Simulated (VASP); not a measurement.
# Hf in VASP: single point with PBEsol+D4

Aim: the single point of Hf with PBEsol+D4.

Everything below comes from runs of VASP 6.6.1. Logs are shortened: lines on timing, memory, paths and dates and some standing lists are left out, and cuts for length are marked.

### 1 The cell of the first run

The cell holds a slab with vacuum, 4 atoms: a = 3.131 Å, b = 3.131 Å, c = 27.503 Å, α = 90.00°, β = 90.00°, γ = 120.00°.

### 2 Single point, PBEsol+D4

The input, INCAR:

```
SYSTEM = Hf
PREC     = Accurate       ! precision mode
ENCUT    = 400            ! plane-wave cutoff, eV
EDIFF    = 1E-6           ! SCF threshold, eV
ISMEAR   = 1              ! smearing method
SIGMA    = 0.1            ! smearing width, eV
LREAL    = .False.        ! projectors in reciprocal space
LASPH    = .True.         ! aspherical terms in the spheres
NELM     = 120            ! most SCF steps
ALGO     = Normal         ! electronic algorithm
ISIF     = 2              ! what is computed and relaxed
LWAVE    = .False.        ! write WAVECAR
LCHARG   = .False.        ! write CHGCAR
LDIPOL   = .True.       
IDIPOL   = 3            
DIPOL    = 0.5 0.5 0.388
GGA      = PS             ! functional
IVDW     = 13             ! dispersion correction
NBANDS   = 28             ! bands
GGA_COMPAT= .False.      
NELMDL   = -8
```

The input, KPOINTS:

```
regular mesh
0
Gamma
  12 12 1
  0 0 0
```

The input, POSCAR:

```
Hf
1.0
    3.1307380321      0.0000000000      0.0000000000
   -1.5653690161      2.7112986684      0.0000000000
    0.0000000000      0.0000000000     27.5028605914
Hf
4
Direct
    0.3333333333      0.6666666667      0.2554726184
    0.6666666667      0.3333333333      0.3405012131
    0.3333333333      0.6666666667      0.4362156142
    0.6666666667      0.3333333333      0.5212464170
```

Potentials or basis: VASP PAW PBE potentials, release 64 (Hf_pv).

The run is started by

```bash
> cat potpaw_PBE.64/Hf_pv/POTCAR > POTCAR
> mpirun -np 1 vasp_std > vasp.out
```

OUTCAR:

```text
SYSTEM = Hf
   PREC = Accurate
   ENCUT = 400
   EDIFF = 1E-6
   ISMEAR = 1
   LREAL = .False.
   LASPH = .True.
   NELM = 120
   ISIF = 2
   GGA = PS
   IVDW = 13
   NELMDL = -8

 ion  position               nearest neighbor table
   1  0.333  0.667  0.255-   2 2.96   2 2.96   2 2.96
   2  0.667  0.333  0.341-   1 2.96   1 2.96   1 2.96   3 3.19   3 3.19   3 3.19
   3  0.333  0.667  0.436-   4 2.96   4 2.96   4 2.96   2 3.19   2 3.19   2 3.19
   4  0.667  0.333  0.521-   3 2.96   3 2.96   3 2.96

  LATTYP: Found a hexagonal cell.
 ALAT       =     3.1307380321
 C/A-ratio  =     8.7847850281

  Lattice vectors:

 A1 = (   3.1307380321,   0.0000000000,   0.0000000000)
 A2 = (  -1.5653690161,   2.7112986684,   0.0000000000)
 A3 = (   0.0000000000,   0.0000000000,  27.5028605914)

Analysis of symmetry for initial positions (statically):
=====================================================================
 Subroutine PRICEL returns:
 Original cell was already a primitive cell.

 Routine SETGRP: Setting up the symmetry group for a
 hexagonal supercell.

 Subroutine GETGRP returns: Found 12 space group operations
 (whereof  6 operations were pure point group operations)
 out of a pool of 24 trial point group operations.

The static configuration has the point symmetry C_3v.
 The point group associated with its full space group is D_3d.

Analysis of symmetry for dynamics (positions and initial velocities):
=====================================================================
 Subroutine PRICEL returns:
 Original cell was already a primitive cell.

 Routine SETGRP: Setting up the symmetry group for a
 hexagonal supercell.

 Subroutine GETGRP returns: Found 12 space group operations
 (whereof  6 operations were pure point group operations)
 out of a pool of 24 trial point group operations.

The dynamic configuration has the point symmetry C_3v.
 The point group associated with its full space group is D_3d.

 Subroutine INISYM returns: Found 12 space group operations
 (whereof  6 operations are pure point group operations),
 and found     1 'primitive' translations

----------------------------------------------------------------------------------------

                                     Primitive cell

  volume of cell :     233.4543

  direct lattice vectors                    reciprocal lattice vectors
     3.130738032  0.000000000  0.000000000     0.319413502  0.184413472  0.000000000
    -1.565369016  2.711298668  0.000000000     0.000000000  0.368826943  0.000000000
     0.000000000  0.000000000 27.502860591     0.000000000  0.000000000  0.036359854

  length of vectors
     3.130738032  3.130738032 27.502860591     0.368826943  0.368826943  0.036359854

  position of ions in fractional coordinates (direct lattice)
     0.333333333  0.666666667  0.255472618
     0.666666667  0.333333333  0.340501213
     0.333333333  0.666666667  0.436215614
     0.666666667  0.333333333  0.521246417

  ion indices of the primitive-cell ions
   primitive index   ion index
                 1           1
                 2           2
                 3           3
                 4           4

----------------------------------------------------------------------------------------

 KPOINTS: regular mesh

Automatic generation of k-mesh.
 Grid dimensions read from file:
 generate k-points for:   12   12    1

 Generating k-lattice:

  Cartesian coordinates                     Fractional coordinates (reciprocal lattice)
     0.026617792  0.015367789  0.000000000     0.083333333  0.000000000  0.000000000
     0.000000000  0.030735579  0.000000000     0.000000000  0.083333333  0.000000000
     0.000000000  0.000000000  0.036359854     0.000000000  0.000000000  1.000000000

  Length of vectors
     0.030735579  0.030735579  0.036359854

  Shift w.r.t. Gamma in fractional coordinates (k-lattice)
     0.000000000  0.000000000  0.000000000

 Subroutine IBZKPT returns following result:
 ===========================================

 Found     19 irreducible k-points:

 Following reciprocal coordinates:
            Coordinates               Weight
  0.000000  0.000000  0.000000      1.000000
  0.083333  0.000000  0.000000      6.000000
  0.166667  0.000000  0.000000      6.000000
  0.250000  0.000000  0.000000      6.000000
  0.333333  0.000000  0.000000      6.000000
  0.416667  0.000000  0.000000      6.000000
[... 11 lines left out ...]
  0.333333  0.250000  0.000000     12.000000
  0.333333  0.333333  0.000000      2.000000
   k-points           NKPTS =     19   k-points in BZ     NKDIM =     19   number of bands    NBANDS=     28
   number of dos      NEDOS =    301   number of ions     NIONS =      4
   total plane-waves  NPLWV =  72000
   dimension x,y,z NGX =    20 NGY =   20 NGZ =  180
   dimension x,y,z NGXF=    40 NGYF=   40 NGZF=  360
   ions per type =               4
   NGX,Y,Z   is equivalent  to a cutoff of  10.62, 10.62, 10.88 a.u.
   NGXF,Y,Z  is equivalent  to a cutoff of  21.24, 21.24, 21.76 a.u.
 SYSTEM =  Hf
   PREC   = accura    normal or accurate (medium, high low for compatibility)
   ISTART =      0    job   : 0-new  1-cont  2-samecut
   ICHARG =      2    charge: 1-file 2-atom 10-const
   ISPIN  =      1    spin polarized calculation?
   LNONCOLLINEAR =      F non collinear calculations
   LSORBIT =      F    spin-orbit coupling
   LASPH  =      T    aspherical Exc in radial PAW
   ENCUT  =  400.0 eV  29.40 Ry    5.42 a.u.   5.11  5.11 44.85*2*pi/ulx,y,z
   NELM   =    120;   NELMIN=  2; NELMDL= -8     # of ELM steps
   EDIFF  = 0.1E-05   stopping-criterion for ELM
   LREAL  =      F    real-space projection
   EDIFFG = 0.1E-04   stopping-criterion for IOM
   NSW    =      0    number of steps for IOM
   IBRION =     -1    ionic relax: 0-MD 1-quasi-New 2-CG
   NFREE  =      0    steps in history (QN), initial steepest desc. (CG)
   ISIF   =      2    stress and relaxation
   ISYM   =      2    0-nonsym 1-usesym 2-fastsym
   POTIM  = 0.5000    time-step for ionic-motion
   TEBEG  =    0.0;   TEEND  =   0.0 temperature during run
   PSTRESS=    0.0 pullay stress
   NELECT =      40.0000    total number of electrons
   NUPDOWN=      -1.0000    fix difference up-down
   EMIN   =  10.00;   EMAX   =-10.00  energy-range for DOS
   EFERMI =   0.00;   METHOD = LEGACY
   ISMEAR =     1;   SIGMA  =   0.10  broadening in eV -4-tet -1-fermi 0-gaus
   EFERMI_NEDOS =   21; number of points for ismear=-14 and -15
   IALGO  =     38    algorithm
   IMIX   =      4    mixing-type and parameters
     AMIX     =   0.40;   BMIX     =  1.00
     AMIX_MAG =   1.60;   BMIX_MAG =  1.00
  volume/ion in A,a.u.               =      58.36       393.86
  Fermi-wavevector in a.u.,A,eV,Ry     =   0.909273  1.718276 11.248983  0.826777
  Thomas-Fermi vector in A             =   2.033298
   LORBIT       =      0    0 simple, 1 ext, 2 COOP (PROOUT), +10 PAW based schemes
   GGA     = PS    functional components
   LHFCALC =     F    Hartree Fock is set to
   AEXX    =    0.0000 exact exchange contribution
   IVDW    =    13    specifies the selected vdW correction
   LEPSILON=     F    determine dielectric tensor
   LRPA    =     F    only Hartree local field effects (RPA)
 non-spin polarized calculation
 Methfessel and Paxton  Order N= 1 SIGMA  =   0.10
  energy-cutoff  :      400.00
  volume of cell :      233.45
 maximum number of plane-waves:      4269
   NGX = 11   NGY = 11   NGZ = 89

 dipolmoment           0.000000      0.000000     -0.000544 electrons x Angstroem

 number of electron      39.9999992 magnetization

 dipolmoment           0.000000      0.000000      0.000436 electrons x Angstroem

 Free energy of the ion-electron system (eV)
  ---------------------------------------------------
  ext. energy  EPLUGINS =         0.00000000
  ---------------------------------------------------
  free energy    TOTEN  =       -39.96873549 eV

  energy without entropy =      -39.96317317  energy(sigma->0) =      -39.96688139

 E-fermi :  -0.9142     XC(G=0):  -4.9848

 val. band max:       -0.9379404017   @ k =   0.3333   0.2500   0.0000
 cond. band min:      -0.9086004111   @ k =   0.3333   0.0833   0.0000
 fundamental gap:      0.0293399906
 Fermi energy:        -0.9141963562

 k-point     1 :       0.0000    0.0000    0.0000
  band No.  band energies     occupation
      1     -31.9080      2.00000
      2     -31.8186      2.00000
      3     -31.1885      2.00000
      4     -31.1690      2.00000
      5     -31.1690      2.00000
      6     -31.1597      2.00000
[... 20 lines left out ...]
     27       0.7371     -0.00000
     28       0.8275     -0.00000

 k-point     2 :       0.0833    0.0000    0.0000
  band No.  band energies     occupation
      1     -31.8924      2.00000
      2     -31.8100      2.00000
      3     -31.2578      2.00000
      4     -31.2210      2.00000
      5     -31.1812      2.00000
      6     -31.1719      2.00000
[... 20 lines left out ...]
     27       0.6823     -0.00000
     28       0.7955     -0.00000

 k-point     3 :       0.1667    0.0000    0.0000
  band No.  band energies     occupation
      1     -31.8500      2.00000
      2     -31.7888      2.00000
      3     -31.3953      2.00000
      4     -31.3631      2.00000
      5     -31.2144      2.00000
      6     -31.2050      2.00000
[... 20 lines left out ...]
     27       0.9952     -0.00000
     28       1.0386     -0.00000

 k-point     4 :       0.2500    0.0000    0.0000
  band No.  band energies     occupation
      1     -31.7982      2.00000
      2     -31.7691      2.00000
      3     -31.5653      2.00000
      4     -31.5424      2.00000
      5     -31.2593      2.00000
      6     -31.2498      2.00000
[... 423 lines left out ...]
     27       2.1915      0.00000
     28       2.5831      0.00000

 k-point    18 :       0.3333    0.2500    0.0000
  band No.  band energies     occupation
      1     -31.7956      2.00000
      2     -31.7832      2.00000
      3     -31.7069      2.00000
      4     -31.6810      2.00000
      5     -31.5864      2.00000
      6     -31.5735      2.00000
[... 20 lines left out ...]
     27       2.3979      0.00000
     28       3.1229      0.00000

 k-point    19 :       0.3333    0.3333    0.0000
  band No.  band energies     occupation
      1     -31.7338      2.00000
      2     -31.7271      2.00000
      3     -31.6831      2.00000
      4     -31.6760      2.00000
      5     -31.6700      2.00000
      6     -31.6697      2.00000
[... 20 lines left out ...]
     27       2.5480      0.00000
     28       3.3252      0.00000

------------------------ aborting loop because EDIFF is reached ----------------------------------------

 vacuum level on the upper side and lower side of the slab       (xc-potential included)        -0.157        -0.165

  DFT-D4 for vdW energy calculation

  Edisp (eV):   -0.36052

  FORCE on cell =-STRESS in cart. coord.  units (eV):
  Direction    XX          YY          ZZ          XY          YZ          ZX
  --------------------------------------------------------------------------------------
  -------------------------------------------------------------------------------------
  Total      -0.44435    -0.44435    -0.29799     0.00000     0.00000     0.00000
  in kB      -3.04954    -3.04954    -2.04510     0.00000     0.00000     0.00000
  external pressure =       -2.71 kB  Pullay stress =        0.00 kB

 VOLUME and BASIS-vectors are now :
 -----------------------------------------------------------------------------
  energy-cutoff  :      400.00
  volume of cell :      233.45
      direct lattice vectors                 reciprocal lattice vectors
     3.130738032  0.000000000  0.000000000     0.319413502  0.184413472  0.000000000
    -1.565369016  2.711298668  0.000000000     0.000000000  0.368826943  0.000000000
     0.000000000  0.000000000 27.502860591     0.000000000  0.000000000  0.036359854

 POSITION                                       TOTAL-FORCE (eV/Angst)
 -----------------------------------------------------------------------------------
     -0.00000      1.80753      7.02623         0.000000     -0.000000      0.042199
      1.56537      0.90377      9.36476         0.000000     -0.000000     -0.022622
     -0.00000      1.80753     11.99718        -0.000000      0.000000      0.022622
      1.56537      0.90377     14.33577        -0.000000      0.000000     -0.042199
 -----------------------------------------------------------------------------------
    total drift:                                0.000000     -0.000000      0.053567

  FREE ENERGIE OF THE ION-ELECTRON SYSTEM (eV)
  ---------------------------------------------------
  free  energy   TOTEN  =       -40.3292521928 eV

  energy  without entropy=      -40.3236898689  energy(sigma->0) =      -40.32739808

 vacuum level on the upper side and lower side of the slab         3.440         3.430
```

Run time: 3.9 min. Hardware: 1 thread of Intel Xeon 8481C, shared host; peak memory 0.29 GiB.

What came out:

```
Free energy                : -40.3293 eV
Largest force              : 0.042 eV/Å
Band gap on the k mesh     : zero (bands 20 and 21 overlap by 1.55 eV)
Dispersion energy per atom : -0.090 eV
```

Forces on the atoms (eV/Å):
```
Hf   0.000  0.000  0.042
Hf   0.000  0.000 -0.023
Hf   0.000  0.000  0.023
Hf   0.000  0.000 -0.042
```

Caveat: the PAW data sets were made with another functional, which shifts forces and pressure a little; spin-orbit coupling is left out, which moves the levels of the heavy elements.

The gap in the log of VASP goes by the Fermi energy; the results here count the filled bands.